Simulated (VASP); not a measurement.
Runs of VASP 6.6.1 on HgTe. The structure is that of space group F-43m (No. 216), or close to it. The cells are those of the table. 

```csv
task,level,cell,k mesh,cutoff (eV),gap on the mesh (eV),pressure (GPa)
single point,r2SCAN+rVV10,"a = 4.617 Å, angles 60.0°, 2 atoms",6 × 6 × 6,550,none,(a)
relaxation of cell and atoms,r2SCAN+rVV10,"relaxed from a = 4.606 Å, angles 60.0°, 2 atoms",6 × 6 × 6,550,none,0.0
single point,r2SCAN+rVV10,"a = 4.617 Å, angles 60.0°, 2 atoms",8 × 8 × 8,550,none,0.2
single point,PBEsol,"a = 4.606 Å, angles 60.0°, 2 atoms",6 × 6 × 6,500,none,0.1
```

Alike in all rows: potentials or basis VASP PAW PBE potentials, release 64 (Hg, Te); no spin polarisation; smearing fermi-dirac 0.03 eV.

Question: Estimate the missing entries.

Answer: (a) 0.3.

Caveats: semilocal functionals underestimate gaps, and a narrow one can read as zero; the PAW data sets were made with another functional, which shifts forces and pressure a little; spin-orbit coupling is left out, which moves the levels of the heavy elements.

A k mesh can miss the band edges, and the runs leave out spin-orbit coupling on Hg, Te.

A gap of «none» marks levels without a gap at the run's occupations.

Cost: 4 timed runs behind this (inputs of 2 atoms) took 15 s to 15 min of wall time each, on one MPI rank of Intel Xeon (Emerald Rapids) or Intel Xeon 8481C. For example: PBEsol single point, 15 s. Launch command: `mpirun -np 1 vasp_std > vasp.out`. The hosts were shared, so the times are rough.
